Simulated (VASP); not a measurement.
MgZr2O3: relaxation of cell and atoms with PBE

MgZr2O3:

```
Mg Zr O
1.0
     3.27000    0.00000    0.00000
    -1.63500    2.83190    0.00000
     0.00000    0.00000    8.03000
Mg Zr O
1 2 3
Direct
  0.00000 0.00000 0.00000
  0.66667 0.33333 0.66670
  0.33333 0.66667 0.33330
  0.33333 0.66667 0.83330
  0.66667 0.33333 0.16670
  0.00000 0.00000 0.50000
```

```
Program                : VASP 6.6.1
Task                   : relaxation of cell and atoms
Functional             : PBE
Potentials or basis    : VASP PAW PBE potentials, release 64 (Mg, Zr_sv, O)
Cutoff                 : 600 eV
k mesh                 : 4 × 4 × 2
Occupations            : gaussian, width 0.15 eV
Spin                   : no spin polarisation
Dipole correction      : no
Further INCAR settings : ALGO = Normal; EDIFF = 1e-07; IBRION = 2; EDIFFG = -0.08; NSW = 36; ISIF = 3
```

The relaxed volume is 11.47 Å³/atom and the relaxed cell is a = 3.148 Å, b = 3.148 Å, c = 8.020 Å, α = 90.00°, β = 90.00°, γ = 120.00°. The space group after relaxing (to 0.1 Å) is P-3m1 (No. 164). The energy gained by relaxing is 101.0 meV/atom, the ionic steps are 10 and the pressure after relaxing is 0.3 GPa. The largest force after relaxing is 0.025 eV/Å. The band gap on the k mesh is zero (bands 22 and 23 overlap by 0.19 eV).

Forces in eV/Å, atoms in the order of the input:
```
Mg   0.000  0.000  0.000
Zr   0.000  0.000  0.010
Zr   0.000  0.000 -0.010
O    0.000  0.000  0.025
O    0.000  0.000 -0.025
O    0.000  0.000  0.000
```

Stress tensor (GPa, compression positive):
```
-0.05  0.00  0.00
 0.00 -0.05  0.00
 0.00  0.00  0.95
```

Step by step:
```csv
step,energy change (eV),largest force (eV/Å),pressure (GPa),volume (Å³)
1,0.0000,1.9257,-8.02,74.36
2,-0.4523,0.9234,6.07,67.88
3,-0.4664,1.1031,3.38,68.72
4,-0.5536,0.7765,-1.00,70.00
5,-0.5536,0.7771,-1.01,70.00
6,-0.5968,0.2114,-1.27,69.64
7,-0.6027,0.0438,-1.27,69.47
8,-0.6032,0.0694,-1.26,69.42
9,-0.6047,0.0730,1.41,68.38
10,-0.6062,0.0251,0.28,68.81
```

Final structure:
```cif
data_structure
_symmetry_space_group_name_H-M 'P 1'
_symmetry_Int_Tables_number 1
_cell_length_a 3.1477
_cell_length_b 3.1477
_cell_length_c 8.0199
_cell_angle_alpha 90.000
_cell_angle_beta 90.000
_cell_angle_gamma 120.000
_cell_volume 68.81
loop_
_atom_site_label
_atom_site_type_symbol
_atom_site_fract_x
_atom_site_fract_y
_atom_site_fract_z
_atom_site_occupancy
Mg1 Mg 0.00000 0.00000 0.00000 1
Zr1 Zr 0.66667 0.33333 0.66310 1
Zr2 Zr 0.33333 0.66667 0.33690 1
O1 O 0.33333 0.66667 0.85481 1
O2 O 0.66667 0.33333 0.14519 1
O3 O 0.00000 0.00000 0.50000 1
```

Levels at points of the mesh, in eV from the Fermi level:
| k point | band 18 | band 19 | band 20 | band 21 | band 22 | band 23 | band 24 | band 25 | band 26 |
| --- | --- | --- | --- | --- | --- | --- | --- | --- | --- |
| (0.00, 0.00, 0.00) | -5.07 | -4.90 | -4.90 | -1.29 | -0.17 | -0.17 | -0.16 | -0.12 | 1.49 |
| (0.50, 0.00, 0.00) | -5.73 | -5.71 | -5.51 | -3.36 | -0.41 | 2.19 | 2.97 | 3.03 | 3.17 |
| (0.00, 0.00, 0.50) | -5.23 | -5.15 | -5.15 | -1.10 | -0.13 | -0.13 | -0.04 | 0.82 | 1.01 |
| (0.50, 0.00, 0.50) | -5.95 | -5.63 | -5.30 | -3.08 | -0.66 | 2.20 | 2.49 | 3.05 | 3.18 |

It took 6.3 min on 1 thread of Intel Xeon 8259CL (shared host), peak memory 0.24 GiB.

Caveat: the k points lie up to 0.58 Å⁻¹ apart in the final cell.
